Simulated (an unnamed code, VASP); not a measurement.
Two plane-wave programs on Re

```
CELL_PARAMETERS angstrom
2.82110 0.00000 0.00000
-1.41055 2.44314 0.00000
0.00000 0.00000 4.12550
ATOMIC_POSITIONS crystal
Re 0.33333 0.66667 0.25000
Re 0.66667 0.33333 0.75000
```

Alike in both runs: task single point; functional PBE; k mesh 18 × 18 × 10; occupations gaussian, width 0.15 eV; no spin polarisation.

|  | VASP | unnamed code |
| --- | --- | --- |
| version | VASP 6.6.1 | unnamed code |
| potentials or method | VASP PAW PBE potentials, release 64 (Re) | scalar-relativistic, plane waves, PAW |
| plane-wave cutoff (eV) | 520 | 420 |
| valence electrons in the cell | 14 | 30 |

```tsv
	VASP	unnamed code	unnamed code less VASP
gap on the k mesh at the Fermi level (eV)	none	none	-
pressure (GPa)	24.3	24.5	+0.13
traceless stress, the component that is largest in VASP (GPa)	28.11	28.56	+0.447
```

A gap of «none» marks a metal or a gap that the smearing closes. The functional is the same, so the differences come from potentials, cutoffs and numerics. VASP's potentials hold 14 valence electrons a cell and the unnamed code's 30, so a difference there can come from the potentials and not from the codes.

Spin-orbit coupling is off throughout.

Time and hardware:

|  | VASP | unnamed code |
| --- | --- | --- |
| wall time | not given | 9.5 s |
| run on | 1 core | 1 thread |
| processor | Intel Xeon 6975P-C (Granite Rapids) | Arm Neoverse N1 |
| launch command | `mpirun -np 1 vasp_std > vasp.out` | `dft run input.yaml --threads 1 --pin off --max-ram 2048MiB --backend cpu --events-out ev --progress --plain --runs-dir out` |

Each run was timed once on a host shared with other jobs, which can slow it. A time includes anything else that the run computed. The unnamed code was a development build.
